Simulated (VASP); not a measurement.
YbAg, 2 atoms in the cell. Symmetry: Pm-3m, No. 221, cubic system. The conventional cell has a = 3.691 Å, b = 3.691 Å, c = 3.691 Å, α = 90.00°, β = 90.00°, γ = 90.00°. Yb (site symmetry m-3m) has 8 Ag at 3.20 Å and 6 Yb at 3.69 Å within 4.2 Å. Within 4.2 Å of Ag (site symmetry m-3m) lie 8 Yb at 3.20 Å and 6 Ag at 3.69 Å. 

* Program: VASP 6.6.1
* Task: single point
* Functional: PBEsol
* Potentials or basis: VASP PAW PBE potentials, release 64 (Yb, Ag)
* Cutoff: 600 eV
* k mesh: 6 × 6 × 6
* Occupations: gaussian, width 0.1 eV
* Spin: no spin polarisation
* Dipole correction: no
* Further INCAR settings: ALGO = Normal; EDIFF = 1e-06; NBANDS = 24

Potentials or basis: VASP PAW PBE potentials, release 64 (Yb, Ag).

Command:

```bash
$ cat potpaw_PBE.64/Yb/POTCAR potpaw_PBE.64/Ag/POTCAR > POTCAR
$ mpirun -np 1 vasp_std > vasp.out
```

Hardware: 1 thread of Intel Xeon 8481C, with other jobs on the host.

Task: Estimate the wall time of this run.

Result: Wall time 68 s on 1 thread of Intel Xeon 8481C (shared host), peak memory 0.2 GiB. Counts: scf iterations 25, k points 20.
